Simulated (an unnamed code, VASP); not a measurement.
## One calculation of MgO, two programs

INCAR

```
SYSTEM = MgO
PREC = Accurate ; ENCUT = 840
EDIFF = 1E-6 ; ISMEAR = 0
SIGMA = 0.02 ; LREAL = .FALSE.
LASPH = .TRUE. ; NELM = 120
ALGO = Normal ; ISIF = 2
LWAVE = .FALSE. ; LCHARG = .TRUE.
GGA = CA ; LELF = .TRUE.
LVHAR = .TRUE. ; NBANDS = 15
GGA_COMPAT = .FALSE.
```

Contents of KPOINTS:

```
Automatic mesh
0
G
  10 10 10
  0 0 0
```

File POSCAR:

```
MgO
1.0
    0.0000000000      2.1001973465      2.1001973465
    2.1001973465      0.0000000000      2.1001973465
    2.1001973465      2.1001973465      0.0000000000
Mg O
1 1
Direct
    0.0000000000      0.0000000000      0.0000000000
    0.5000000000      0.5000000000      0.5000000000
```

Input for the unnamed code:

```yaml
crystal:
  lattice:
    - [0.0, 2.1001973465, 2.1001973465]
    - [2.1001973465, 0.0, 2.1001973465]
    - [2.1001973465, 2.1001973465, 0.0]
  atoms:
    - { symbol: Mg, position: [0.0, 0.0, 0.0] }
    - { symbol: O, position: [0.5, 0.5, 0.5] }
basis:
  ecutwfc: 420
kpoints:
  mp_grid: { grid: [10, 10, 10] }
hamiltonian:
  xc: lda
  pseudopotentials: { kind: paw }
scf:
  occupations: { method: gaussian, width: 0.02 }
output:
  forces: true
  stress: true
  eigenvalues: true
  write_density: true
  write_potential: true
  elf: true
  volumetric_format: npy
```

Alike in both runs: task single point; functional LDA; k mesh 10 × 10 × 10; occupations gaussian, width 0.02 eV; no spin polarisation.

```csv
,VASP,unnamed code
version,VASP 6.6.1,unnamed code
potentials or method,"VASP PAW LDA potentials, release 64 (Mg_sv, O)","scalar-relativistic, plane waves, PAW"
plane-wave cutoff (eV),840,420
valence electrons in the cell,16,16
```

|  | VASP | unnamed code | unnamed code less VASP |
| --- | --- | --- | --- |
| gap on the k mesh at the Fermi level (eV) | 4.75 | 4.74 | -0.011 |
| least direct gap on the mesh (eV) | 4.75 | 4.74 | -0.011 |
| pressure (GPa) | -4.3 | -4.8 | -0.54 |

LDA's correlation is that of Perdew and Zunger in VASP and of Perdew and Wang (1992) in the unnamed code.

Run times:

- unnamed code: 0.52 s of wall time on 4 threads of an Arm Neoverse V1, started by `dft run input.yaml --threads 4 --pin off --max-ram 10240MiB --backend cpu --events-out ev --progress --plain --runs-dir out`.

Each time is that of a single run on a host shared with other jobs, which can slow it. A run may also have computed things that aren't shown. The unnamed code was a development build. These times show the scale of the cost.
